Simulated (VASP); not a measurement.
# PtSe2 (P-3m1) in VASP: notebook

PtSe2 is run at these levels: r2SCAN; tasks: single point.

Program: VASP 6.6.1. These are calculated values, not measurements. Logs are shortened: lines on timing, memory, paths and dates and some standing lists are left out, and cuts for length are marked.

## Step 1: The cell of the first run

Symmetry: P-3m1, No. 164, trigonal system. The conventional cell has a = 3.569 Å, b = 3.569 Å, c = 4.851 Å, α = 90.00°, β = 90.00°, γ = 120.00°. Within 3.2 Å of Pt (site symmetry -3m) lie 6 Se at 2.39 Å. Se (site symmetry 3m) has 3 Pt at 2.39 Å and 6 Se at 3.18 Å within 3.2 Å.

## Step 2: Single point, r2SCAN

POSCAR

```
PtSe2
1.0
    3.5686495095      0.0000000000      0.0000000000
   -1.7843247548      3.0905424705      0.0000000000
    0.0000000000      0.0000000000      4.8508334633
Pt Se
1 2
Direct
    0.0000000000      0.0000000000      0.0000000000
    0.3333333333      0.6666666667      0.2500000000
    0.6666666667      0.3333333333      0.7500000000
```

INCAR.step1

```
SYSTEM = PtSe2
PREC     = Accurate       ! precision mode
ENCUT    = 520            ! plane-wave cutoff, eV
ISMEAR   = -1             ! smearing method
SIGMA    = 0.15           ! smearing width, eV
LREAL    = .FALSE.        ! projectors in reciprocal space
LASPH    = .TRUE.         ! aspherical terms in the spheres
NELM     = 100            ! most SCF steps
NBANDS   = 18             ! bands
GGA      = PE             ! functional
ALGO     = Normal         ! electronic algorithm
EDIFF    = 1E-4           ! SCF threshold, eV
LWAVE    = .TRUE.         ! write WAVECAR
LCHARG   = .FALSE.        ! write CHGCAR
```

INCAR.step2

```
SYSTEM = PtSe2
PREC     = Accurate       ! precision mode
ENCUT    = 520            ! plane-wave cutoff, eV
EDIFF    = 1E-6           ! SCF threshold, eV
ISMEAR   = -1             ! smearing method
SIGMA    = 0.15           ! smearing width, eV
LREAL    = .FALSE.        ! projectors in reciprocal space
LASPH    = .TRUE.         ! aspherical terms in the spheres
NELM     = 100            ! most SCF steps
ALGO     = Normal         ! electronic algorithm
ISIF     = 2              ! what is computed and relaxed
LWAVE    = .FALSE.        ! write WAVECAR
LCHARG   = .TRUE.         ! write CHGCAR
METAGGA  = R2SCAN         ! meta-GGA
LMIXTAU  = .TRUE.       
LELF     = .TRUE.         ! ELF
LVHAR    = .TRUE.       
NBANDS   = 18             ! bands
ISTART   = 1
```

KPOINTS

```
regular mesh
0
G
  9 9 6
  0 0 0
```

Potentials or basis: VASP PAW PBE potentials, release 64 (Pt, Se).

Run with:

```bash
$ cat potpaw_PBE.64/Pt/POTCAR potpaw_PBE.64/Se/POTCAR > POTCAR
$ cp INCAR.step1 INCAR
$ mpirun -np 1 vasp_std > vasp.out
$ cp INCAR.step2 INCAR
$ mpirun -np 1 vasp_std > vasp.out
```

OUTCAR:

```text
SYSTEM = PtSe2
   PREC = Accurate
   ENCUT = 520
   EDIFF = 1E-6
   ISMEAR = -1
   LREAL = .FALSE.
   LASPH = .TRUE.
   NELM = 100
   ISIF = 2
   METAGGA = R2SCAN
   ISTART = 1

 ion  position               nearest neighbor table
   1  0.000  0.000  0.000-   2 2.39   3 2.39   3 2.39   2 2.39   3 2.39   2 2.39
   2  0.333  0.667  0.250-   1 2.39   1 2.39   1 2.39
   3  0.667  0.333  0.750-   1 2.39   1 2.39   1 2.39

  LATTYP: Found a hexagonal cell.
 ALAT       =     3.5686495095
 C/A-ratio  =     1.3592910849

  Lattice vectors:

 A1 = (   3.5686495095,   0.0000000000,   0.0000000000)
 A2 = (  -1.7843247548,   3.0905424705,   0.0000000000)
 A3 = (   0.0000000000,   0.0000000000,   4.8508334633)

Analysis of symmetry for initial positions (statically):
=====================================================================
 Subroutine PRICEL returns:
 Original cell was already a primitive cell.

 Routine SETGRP: Setting up the symmetry group for a
 hexagonal supercell.

 Subroutine GETGRP returns: Found 12 space group operations
 (whereof 12 operations were pure point group operations)
 out of a pool of 24 trial point group operations.

The static configuration has the point symmetry D_3d.

Analysis of symmetry for dynamics (positions and initial velocities):
=====================================================================
 Subroutine PRICEL returns:
 Original cell was already a primitive cell.

 Routine SETGRP: Setting up the symmetry group for a
 hexagonal supercell.

 Subroutine GETGRP returns: Found 12 space group operations
 (whereof 12 operations were pure point group operations)
 out of a pool of 24 trial point group operations.

The dynamic configuration has the point symmetry D_3d.

 Subroutine INISYM returns: Found 12 space group operations
 (whereof 12 operations are pure point group operations),
 and found     1 'primitive' translations

----------------------------------------------------------------------------------------

                                     Primitive cell

  volume of cell :      53.5001

  direct lattice vectors                    reciprocal lattice vectors
     3.568649510  0.000000000  0.000000000     0.280218048  0.161783895  0.000000000
    -1.784324755  3.090542470  0.000000000     0.000000000  0.323567791  0.000000000
     0.000000000  0.000000000  4.850833463     0.000000000  0.000000000  0.206150140

  length of vectors
     3.568649510  3.568650668  4.850833463     0.323567896  0.323567791  0.206150140

  position of ions in fractional coordinates (direct lattice)
     0.000000000  0.000000000  0.000000000
     0.333333333  0.666666667  0.250000000
     0.666666667  0.333333333  0.750000000

  ion indices of the primitive-cell ions
   primitive index   ion index
                 1           1
                 2           2
                 3           3

----------------------------------------------------------------------------------------

 KPOINTS: regular mesh

Automatic generation of k-mesh.
 Grid dimensions read from file:
 generate k-points for:    9    9    6

 Generating k-lattice:

  Cartesian coordinates                     Fractional coordinates (reciprocal lattice)
     0.031135339  0.017975988  0.000000000     0.111111111  0.000000000  0.000000000
     0.000000000  0.035951977  0.000000000     0.000000000  0.111111111  0.000000000
     0.000000000  0.000000000  0.034358357     0.000000000  0.000000000  0.166666667

  Length of vectors
     0.035951988  0.035951977  0.034358357

  Shift w.r.t. Gamma in fractional coordinates (k-lattice)
     0.000000000  0.000000000  0.000000000

 Subroutine IBZKPT returns following result:
 ===========================================

 Found     62 irreducible k-points:

 Following reciprocal coordinates:
            Coordinates               Weight
  0.000000  0.000000  0.000000      1.000000
  0.111111 -0.000000  0.000000      6.000000
  0.222222 -0.000000  0.000000      6.000000
  0.333333 -0.000000  0.000000      6.000000
  0.444444 -0.000000  0.000000      6.000000
  0.111111  0.111111  0.000000      6.000000
[... 16 lines left out ...]
  0.222222  0.111111  0.166667     12.000000
 -0.111111  0.333333  0.166667     12.000000
 [... further k-points ...]
   k-points           NKPTS =     62   k-points in BZ     NKDIM =     62   number of bands    NBANDS=     18
   number of dos      NEDOS =    301   number of ions     NIONS =      3
   total plane-waves  NPLWV =  28224
   dimension x,y,z NGX =    28 NGY =   28 NGZ =   36
   dimension x,y,z NGXF=    56 NGYF=   56 NGZF=   72
   ions per type =               1   2
   NGX,Y,Z   is equivalent  to a cutoff of  13.04, 13.04, 12.34 a.u.
   NGXF,Y,Z  is equivalent  to a cutoff of  26.09, 26.09, 24.68 a.u.
 SYSTEM =  PtSe2
   PREC   = accura    normal or accurate (medium, high low for compatibility)
   ISTART =      1    job   : 0-new  1-cont  2-samecut
   ICHARG =      0    charge: 1-file 2-atom 10-const
   ISPIN  =      1    spin polarized calculation?
   LNONCOLLINEAR =      F non collinear calculations
   LSORBIT =      F    spin-orbit coupling
   LASPH  =      T    aspherical Exc in radial PAW
   ENCUT  =  520.0 eV  38.22 Ry    6.18 a.u.   6.64  6.64  9.02*2*pi/ulx,y,z
   NELM   =    100;   NELMIN=  2; NELMDL=  0     # of ELM steps
   EDIFF  = 0.1E-05   stopping-criterion for ELM
   LREAL  =      F    real-space projection
   EDIFFG = 0.1E-04   stopping-criterion for IOM
   NSW    =      0    number of steps for IOM
   IBRION =     -1    ionic relax: 0-MD 1-quasi-New 2-CG
   NFREE  =      0    steps in history (QN), initial steepest desc. (CG)
   ISIF   =      2    stress and relaxation
   ISYM   =      2    0-nonsym 1-usesym 2-fastsym
   POTIM  = 0.5000    time-step for ionic-motion
   TEBEG  =    0.0;   TEEND  =   0.0 temperature during run
   PSTRESS=    0.0 pullay stress
   NELECT =      22.0000    total number of electrons
   NUPDOWN=      -1.0000    fix difference up-down
   EMIN   =  10.00;   EMAX   =-10.00  energy-range for DOS
   EFERMI =   0.00;   METHOD = LEGACY
   ISMEAR =    -1;   SIGMA  =   0.15  broadening in eV -4-tet -1-fermi 0-gaus
   EFERMI_NEDOS =   21; number of points for ismear=-14 and -15
   IALGO  =     38    algorithm
   IMIX   =      4    mixing-type and parameters
     AMIX     =   0.40;   BMIX     =  1.00
     AMIX_MAG =   1.60;   BMIX_MAG =  1.00
  volume/ion in A,a.u.               =      17.83       120.35
  Fermi-wavevector in a.u.,A,eV,Ry     =   1.217393  2.300539 20.164450  1.482045
  Thomas-Fermi vector in A             =   2.352715
   LORBIT       =      0    0 simple, 1 ext, 2 COOP (PROOUT), +10 PAW based schemes
   METAGGA = R2SCAN    functional components
   LHFCALC =     F    Hartree Fock is set to
   AEXX    =    0.0000 exact exchange contribution
   IVDW    =     0    specifies the selected vdW correction
   LEPSILON=     F    determine dielectric tensor
   LRPA    =     F    only Hartree local field effects (RPA)
 non-spin polarized calculation
  energy-cutoff  :      520.00
  volume of cell :       53.50
 maximum number of plane-waves:      1471
 NGX is ok and might be reduce to    28

 number of electron      21.9999998 magnetization

 Free energy of the ion-electron system (eV)
  ---------------------------------------------------
  ext. energy  EPLUGINS =         0.00000000
  ---------------------------------------------------
  free energy    TOTEN  =       -80.70145328 eV

  energy without entropy =      -80.66430439  energy(sigma->0) =      -80.68287883

 E-fermi :   8.2897     XC(G=0): -11.9639

 val. band max:        8.2482397134   @ k =   0.1111  -0.0000   0.0000
 cond. band min:       8.4022705378   @ k =   0.0000   0.1111   0.1667
 fundamental gap:      0.1540308243
 Fermi energy:         8.2896852027

 k-point     1 :       0.0000    0.0000    0.0000
  band No.  band energies     occupation
      1      -9.4435      2.00000
      2      -5.6237      2.00000
      3      -0.5234      2.00000
      4       0.2399      2.00000
      5       0.2399      2.00000
      6       3.1328      2.00000
[... 10 lines left out ...]
     17      15.8747      0.00000
     18      21.2887      0.00000

 k-point     2 :       0.1111   -0.0000    0.0000
  band No.  band energies     occupation
      1      -9.2653      2.00000
      2      -5.7371      2.00000
      3      -0.3308      2.00000
      4       0.3558      2.00000
      5       0.3855      2.00000
      6       2.9284      2.00000
[... 10 lines left out ...]
     17      16.4342      0.00000
     18      19.0602      0.00000

 k-point     3 :       0.2222   -0.0000    0.0000
  band No.  band energies     occupation
      1      -8.7608      2.00000
      2      -6.0170      2.00000
      3       0.1807      2.00000
      4       0.6528      2.00000
      5       0.7665      2.00000
      6       2.1923      2.00000
[... 10 lines left out ...]
     17      17.2174      0.00000
     18      17.2786      0.00000

 k-point     4 :       0.3333   -0.0000    0.0000
  band No.  band energies     occupation
      1      -8.0336      2.00000
      2      -6.3578      2.00000
      3       0.2937      2.00000
      4       0.9555      2.00000
      5       1.1363      2.00000
      6       1.8258      2.00000
[... 375 lines left out ...]
      4       0.5532      2.00000
      5       1.0213      2.00000
      6       2.5064      2.00000
[... 10 lines left out ...]
     17      16.8081      0.00000
     18      17.7999      0.00000

 k-point    23 :       0.2222    0.1111    0.1667
  band No.  band energies     occupation
      1      -8.1797      2.00000
      2      -6.4251      2.00000
      3       0.3797      2.00000
      4       0.8127      2.00000
      5       1.2038      2.00000
      6       2.0346      2.00000
[... 10 lines left out ...]
     17      17.4504      0.00000
     18      17.7635      0.00000

 k-point    24 :      -0.1111    0.3333    0.1667
  band No.  band energies     occupation
      1      -8.2218      2.00000
      2      -6.3232      2.00000
      3       0.0624      2.00000
      4       0.7142      2.00000
      5       1.4316      2.00000
      6       1.6733      2.00000
[... 10 lines left out ...]
     17      16.8147      0.00000
     18      18.6846      0.00000

 [... further k-points ...]

------------------------ aborting loop because EDIFF is reached ----------------------------------------

  FORCE on cell =-STRESS in cart. coord.  units (eV):
  Direction    XX          YY          ZZ          XY          YZ          ZX
  --------------------------------------------------------------------------------------
  -------------------------------------------------------------------------------------
  Total       11.1396705     11.1396802      8.0855541     -0.0000000      0.0000000      0.0000000
  in kB      333.6014669    333.6017558    242.1393605     -0.0000000      0.0000000      0.0000000
  external PRESSURE =     303.1141944 kB  Pullay stress =       0.0000000 kB

 VOLUME and BASIS-vectors are now :
 -----------------------------------------------------------------------------
  energy-cutoff  :      520.00
  volume of cell :       53.50
      direct lattice vectors                 reciprocal lattice vectors
     3.568649510  0.000000000  0.000000000     0.280218048  0.161783895  0.000000000
    -1.784324755  3.090542470  0.000000000     0.000000000  0.323567791  0.000000000
     0.000000000  0.000000000  4.850833463     0.000000000  0.000000000  0.206150140

 POSITION                                       TOTAL-FORCE (eV/Angst)
 -----------------------------------------------------------------------------------
      0.00000      0.00000      0.00000         0.000000      0.000000      0.000000
     -0.00000      2.06036      1.21271         0.000000     -0.000000      2.417730
      1.78432      1.03018      3.63813        -0.000000      0.000000     -2.417730
 -----------------------------------------------------------------------------------
    total drift:                               -0.000000     -0.000000     -0.000000

  FREE ENERGIE OF THE ION-ELECTRON SYSTEM (eV)
  ---------------------------------------------------
  free  energy   TOTEN  =       -80.7014532814 eV

  energy  without entropy=      -80.6643043866  energy(sigma->0) =      -80.68287883
```

Wall time 2 min (1 thread of Intel Xeon Platinum 8488C (Sapphire Rapids), shared host); peak memory 0.21 GiB.

What came out:

```
Free energy            : -80.7015 eV
Pressure               : 30.3 GPa
Largest force          : 2.418 eV/Å
Band gap on the k mesh : zero (bands 11 and 12 overlap by 0.23 eV)
```

Forces on the atoms (eV/Å):
```
Pt   0.000  0.000  0.000
Se   0.000  0.000  2.418
Se   0.000  0.000 -2.418
```

Caveat: the stress differs along the axes, from 24 to 33 GPa; the PAW data sets were made with another functional, which shifts forces and pressure a little; spin-orbit coupling is left out, which moves the levels of the heavy elements.

(Part 1 of 3 ends here.)

The gap in the log of VASP goes by the Fermi energy; the results here count the filled bands.